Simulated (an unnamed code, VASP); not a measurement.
CuO: VASP beside the unnamed code

```
Cu O
1.0
     3.17550    0.00000    0.00000
     0.00000    3.17550    0.00000
     0.00000    0.00000    4.64953
Cu O
2 2
Direct
  0.00000 0.00000 0.00000
  0.50000 0.50000 0.00000
  0.50000 0.00000 0.26700
  0.00000 0.50000 0.73300
```

Alike in both runs: task relaxation of cell and atoms; functional PBE; k mesh 6 × 6 × 5; occupations fermi-dirac, width 0.05 eV; no spin polarisation.

```csv
,VASP,unnamed code
version,VASP 6.6.1,unnamed code
potentials or method,"VASP PAW PBE potentials, release 64 (Cu, O), cutoff 600 eV","all-electron LAPW, scalar-relativistic"
```

The unnamed code gave:

| Item | Value |
| --- | --- |
| gap on the k mesh at the Fermi level, each at its own relaxed structure (eV) | none |
| relaxed volume (Å³/atom) | 15.34 |
| relaxed cell length with the largest relative difference (Å) | 4.057 |

**Question.** Which values does VASP return?

**Answer.** gap on the k mesh at the Fermi level, each at its own relaxed structure (eV): none; relaxed volume (Å³/atom): 14.19; relaxed cell length with the largest relative difference (Å): 3.882.

A gap of «none» marks a metal or a gap that the smearing closes. One of these differences is far larger than is usual between the two programs; its cause wasn't traced. The unnamed code ran all-electron here, and VASP with PAW potentials.

Noted on VASP's run: the volume moved by over 15 %. Noted on the unnamed code's run: the k mesh is thin for a metal, which can move the energy by tens of meV per atom; the volume moved by over 15 %.

Cost of the runs:

- unnamed code: 216 s of wall time on 2 threads of an Arm Neoverse V1, started by `dft run input.yaml --threads 2 --pin off --max-ram 6144MiB --backend cpu --events-out ev --progress --plain --runs-dir out`.

Each run was timed once on a host shared with other jobs, which can slow it. The unnamed code's time covers its whole relaxation, of 17 steps. The unnamed code was a development build. These times show the scale of the cost.
